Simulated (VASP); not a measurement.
A run of VASP 6.6.1 is set up as follows.

The input INCAR:

```
  ALGO = Normal
  DIPOL = 0.5 0.5 0.369
  EDIFF = 1E-6
  ENCUT = 400
  GGA = CA
  GGA_COMPAT = False
  IDIPOL = 3
  ISIF = 2
  ISMEAR = 0
  LASPH = True
  LCHARG = False
  LDIPOL = True
  LREAL = False
  LWAVE = False
  NBANDS = 20
  NELM = 120
  NELMDL = -8
  PREC = Accurate
  SIGMA = 0.04
```

KPOINTS

```
k-points
0
Gamma
  12 12 1
```

File POSCAR:

```
MoSeS
1.0
    3.1834688577      0.0000000000      0.0000000000
   -1.5917344288      2.7569649029      0.0000000000
    0.0000000000      0.0000000000     24.4000000000
S Mo Se
1 1 1
Direct
    0.6666666667      0.3333333333      0.3044893620
    0.3333333333      0.6666666667      0.3667154742
    0.6666666667      0.3333333333      0.4359739809
```

Potentials or basis: VASP PAW LDA potentials, release 64 (S, Mo_sv, Se).

Launch:

```console
$ cat potpaw_LDA.64/S/POTCAR potpaw_LDA.64/Mo_sv/POTCAR potpaw_LDA.64/Se/POTCAR > POTCAR
$ mpirun -np 1 vasp_std > vasp.out
```

Task: What does it give for the band gap on the k mesh?

Result: 1.75 eV.

Task: Predict the largest force.

Result: 0.070 eV/Å.

Forces on the atoms (eV/Å):
```
S    0.000  0.000 -0.013
Mo   0.000  0.000 -0.056
Se   0.000  0.000  0.070
```

Timing: the LDA single point behind this (3 atoms in its input) needed 3 min of wall time on one MPI rank of Intel Xeon 8259CL. The host was shared with other jobs, which can slow a run.
